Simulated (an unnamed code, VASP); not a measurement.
One calculation of N, two programs

```
N
1.0
     3.80933    0.00000    0.00000
    -1.90466    3.29898    0.00000
     0.00000    0.00000    7.46559
N
4
Direct
  0.33333 0.66667 0.32381
  0.33333 0.66667 0.17619
  0.66667 0.33333 0.82381
  0.66667 0.33333 0.67619
```

Alike in both runs: functional PBE; dispersion D3(BJ); k mesh 6 × 6 × 4; occupations gaussian, width 0.02 eV; no spin polarisation.

The unnamed code relaxed the structure, and its values are those at the end. VASP's run is a single point on that final structure, the one shown.

|  | VASP | unnamed code |
| --- | --- | --- |
| version | VASP 6.6.1 | unnamed code |
| potentials or method | VASP PAW PBE potentials, release 64 (N) | scalar-relativistic, plane waves, PAW |
| plane-wave cutoff (eV) | 600 | 420 |
| valence electrons in the cell | 20 | 20 |

|  | VASP | unnamed code | unnamed code less VASP |
| --- | --- | --- | --- |
| gap on the k mesh at the Fermi level (eV) | 7.08 | 7.12 | +0.042 |
| least direct gap on the mesh (eV) | 7.18 | 7.22 | +0.043 |
| pressure (GPa) | 1.9 | 0.0 | -1.87 |
| rms of the force components (eV/Å) | 0.962 | 0.002 | -0.9595 |

Noted on VASP's run: the standard files for N, O and F lose accuracy on very short bonds.

Run times:

- unnamed code: 1.7 s of wall time on 2 threads of an Arm Neoverse V2, started by `dft run input.yaml --threads 2 --pin off --max-ram 5120MiB --backend cpu --events-out ev --progress --plain --runs-dir out`.

Each time is that of a single run on a host shared with other jobs, which can slow it. The unnamed code's time covers its whole relaxation, of 2 steps. The unnamed code was a development build.
